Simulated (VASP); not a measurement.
## Si12N16F (a cell with a defect): single point with PBE

The system is Si12N16F (a cell with a defect).

```
Si N F
1.0
     7.66339    0.00000    0.00000
    -3.83169    6.63669    0.00000
     0.00000    0.00000    5.85228
Si N F
12 16 1
Cartesian
  -1.3820 5.4482 2.1738
  2.2181 1.5070 0.7054
  4.0405 3.9576 0.6957
  -0.1820 2.7156 2.1758
  1.6735 5.1882 2.2267
  5.2223 1.1800 0.6999
  -1.4183 5.4777 5.0962
  2.2459 1.5304 3.6283
  4.0000 4.0042 3.6071
  -0.1997 2.6820 5.1011
  1.5865 5.1053 5.1246
  5.2411 1.1967 3.6204
  0.0439 4.4472 2.1551
  3.8146 2.2229 0.6535
  4.9362 4.2927 2.1435
  -1.4646 6.4006 0.7135
  2.4673 4.7409 0.7356
  1.4264 1.9905 2.1625
  -0.9841 2.1668 0.7152
  5.0959 0.2711 2.1606
  -0.0260 4.4255 5.1550
  3.8405 2.2408 3.6520
  4.7956 4.4985 5.0759
  -1.3595 6.4097 3.6359
  2.2811 4.4358 3.6901
  1.3777 1.9177 5.0963
  -1.0147 2.2607 3.6367
  5.2935 0.2324 5.0831
  -0.2346 -0.3574 2.9023
```

```json
{
  "Program": "VASP 6.6.1",
  "Task": "single point",
  "Functional": "PBE",
  "Potentials or basis": "VASP PAW PBE potentials, release 64 (Si, N, F)",
  "Cutoff": "520 eV",
  "k mesh": "1 × 1 × 1",
  "Occupations": "fermi-dirac, width 0.01 eV",
  "Spin": "no spin polarisation"
}
```

* Largest force: 0.093 eV/Å

Forces on the atoms (eV/Å):
```
Si   0.010  0.019  0.004
Si  -0.019 -0.007  0.007
Si  -0.014 -0.003 -0.018
Si  -0.002  0.007  0.006
Si   0.025  0.010  0.000
Si   0.016 -0.005  0.006
Si   0.001 -0.018  0.007
Si   0.004  0.013  0.000
Si  -0.006 -0.004  0.012
Si   0.008 -0.007 -0.005
Si   0.017 -0.001  0.005
Si   0.008 -0.001  0.002
N    0.008 -0.004  0.008
N   -0.001  0.014  0.006
N    0.011 -0.003  0.005
N    0.003  0.001  0.009
N    0.010 -0.010  0.006
N   -0.001 -0.011  0.000
N   -0.005  0.000  0.004
N   -0.030  0.011 -0.002
N   -0.009  0.003 -0.001
N   -0.003 -0.009  0.004
N   -0.009  0.011  0.008
N   -0.031 -0.008 -0.009
N    0.016  0.004  0.013
N   -0.005 -0.001  0.007
N    0.007 -0.009  0.005
N    0.008  0.002  0.003
F   -0.019  0.006 -0.090
```

Levels at points of the mesh, in eV from the Fermi level:
| k point | band 66 | band 67 | band 68 | band 69 | band 70 | band 71 |
| --- | --- | --- | --- | --- | --- | --- |
| (0.00, 0.00, 0.00) | -0.61 | -0.56 | -0.31 | 3.88 | 4.14 | 4.20 |

It took 92 s on 1 thread of Intel(R) Xeon(R) Processor (Emerald Rapids), on a shared host, peak memory 0.4 GiB.

Caveat: the k points lie up to 1.07 Å⁻¹ apart, too coarse for converged energies, forces and pressures; the cell carries a net charge on a neutralising background, which shifts energy and pressure; the cell is charged against a uniform background, so pressure and absolute levels hang on convention.
